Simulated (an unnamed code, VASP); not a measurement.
C: VASP beside the unnamed code

```xyz
2
Lattice="1.2114 0.6994 3.3018 -1.2114 0.6994 3.3018 0.0000 -1.3988 3.3018" Properties=species:S:1:pos:R:3 pbc="T T T"
C     0.0000    0.0000    1.6245
C     0.0000    0.0000    8.2809
```

Change from the starting cell: volume scaled by 0.96, crystal datasets.

Alike in both runs: task electric field gradients; functional PBEsol; k mesh 17 × 17 × 17; occupations fermi-dirac, width 0.03 eV; no spin polarisation.

```csv
,VASP,unnamed code
version,VASP 6.6.1,unnamed code
potentials or method,"VASP PAW PBE potentials, release 64 (C), cutoff 520 eV","all-electron PAW with datasets made for the crystal, scalar-relativistic"
```

VASP gave:

| Item | Value |
| --- | --- |
| pressure (GPa) | 14.4 |
| traceless stress, the component that is largest in VASP (GPa) | -13.17 |
| rms of the force components (eV/Å) | 0.488 |
| size of Vzz on the site where it differs most (V/Å²) | 34.3 |

**Question.** Estimate the unnamed code's values.

**Answer.** Pressure (GPa): 13.6; traceless stress, the component that is largest in VASP (GPa): -12.29; rms of the force components (eV/Å): 0.491; size of Vzz on the site where it differs most (V/Å²): 28.8.

VASP's potentials were made for PBE, not for PBEsol. Atom by atom the forces differ by 0.003 eV/Å (rms over components). The unnamed code ran all-electron here, and VASP with PAW potentials.

How long it took:

|  | VASP | unnamed code |
| --- | --- | --- |
| wall time | not given | 11 s |
| run on | 1 core | 1 thread |
| processor | AMD EPYC 9R45 (Zen 5) | Intel Xeon 6975P-C (Granite Rapids) |
| launch command | `mpirun -np 1 vasp_std > vasp.out` | `dft run input.yaml --threads 1 --pin off --max-ram 3072MiB --backend cpu --events-out ev --progress --plain --runs-dir out` |

Each run was timed once on a shared host, so it is rough. A time includes anything else that the run computed. The unnamed code was a development build. These times show the scale of the cost.
